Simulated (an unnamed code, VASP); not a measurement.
# C: VASP beside the unnamed code

INCAR

```
ALGO = Normal
EDIFF = 1E-6
ENCUT = 800
GGA = PE
GGA_COMPAT = False
ISIF = 2
ISMEAR = 0
KPAR = 8
LASPH = True
LCHARG = True
LREAL = False
LVHAR = True
LWAVE = False
NBANDS = 31
NELM = 120
PREC = Accurate
SIGMA = 0.05
```

The input KPOINTS:

```
k-points
0
Gamma
  12 12 12
```

Contents of POSCAR:

```
C
1.0
    1.2472000000      0.7200712557      9.8141000000
   -1.2472000000      0.7200712557      9.8141000000
    0.0000000000     -1.4401425115      9.8141000000
C
10
Direct
    0.0248257000      0.0248257000      0.0248257000
    0.9751743000      0.9751743000      0.9751743000
    0.1086810650      0.1086810650      0.1086810650
    0.8913189350      0.8913189350      0.8913189350
    0.1583663742      0.1583663742      0.1583663742
    0.8416336258      0.8416336258      0.8416336258
    0.3748589682      0.3748589682      0.3748589682
    0.6251410318      0.6251410318      0.6251410318
    0.4253192967      0.4253192967      0.4253192967
    0.5746807033      0.5746807033      0.5746807033
```

Input for the unnamed code:

```yaml
crystal:
  lattice:
    - [1.2472, 0.7200712557, 9.8141]
    - [-1.2472, 0.7200712557, 9.8141]
    - [0.0, -1.4401425115, 9.8141]
  atoms:
    - { symbol: C, position: [0.0248257, 0.0248257, 0.0248257] }
    - { symbol: C, position: [0.9751743, 0.9751743, 0.9751743] }
    - { symbol: C, position: [0.108681065, 0.108681065, 0.108681065] }
    - { symbol: C, position: [0.891318935, 0.891318935, 0.891318935] }
    - { symbol: C, position: [0.1583663742, 0.1583663742, 0.1583663742] }
    - { symbol: C, position: [0.8416336258, 0.8416336258, 0.8416336258] }
    - { symbol: C, position: [0.3748589682, 0.3748589682, 0.3748589682] }
    - { symbol: C, position: [0.6251410318, 0.6251410318, 0.6251410318] }
    - { symbol: C, position: [0.4253192967, 0.4253192967, 0.4253192967] }
    - { symbol: C, position: [0.5746807033, 0.5746807033, 0.5746807033] }
basis:
  ecutwfc: 520.0
kpoints:
  mp_grid: { grid: [12, 12, 12] }
hamiltonian:
  xc: pbe
  pseudopotentials: { kind: paw, paw: { folder: soft_1 } }
scf:
  occupations: { method: gaussian, width: 0.05 }
output:
  forces: true
  stress: true
  eigenvalues: true
```

Alike in both runs: task single point; functional PBE; k mesh 12 × 12 × 12; occupations gaussian, width 0.05 eV; no spin polarisation.

```csv
,VASP,unnamed code
version,VASP 6.6.1,unnamed code
potentials or method,"VASP PAW PBE potentials, release 64 (C)","scalar-relativistic, plane waves, PAW"
plane-wave cutoff (eV),800,520
valence electrons in the cell,40,40
```

```tsv
	VASP	unnamed code	unnamed code less VASP
gap on the k mesh at the Fermi level (eV)	4.12	4.13	+0.010
least direct gap on the mesh (eV)	4.97	4.98	+0.006
rms of the force components (eV/Å)	0.238	0.233	-0.0048
```

Atom by atom the forces differ by 0.005 eV/Å (rms over components).

Time and hardware:

- unnamed code: 21 s of wall time on 2 threads of an Arm Neoverse N1, started by `dft run input.yaml --threads 2 --pin off --max-ram 4096MiB --backend cpu --events-out ev --progress --plain --runs-dir out`.

Each time is that of a single run on a shared host, so it is rough. A run may also have computed things that aren't shown. The unnamed code was a development build.
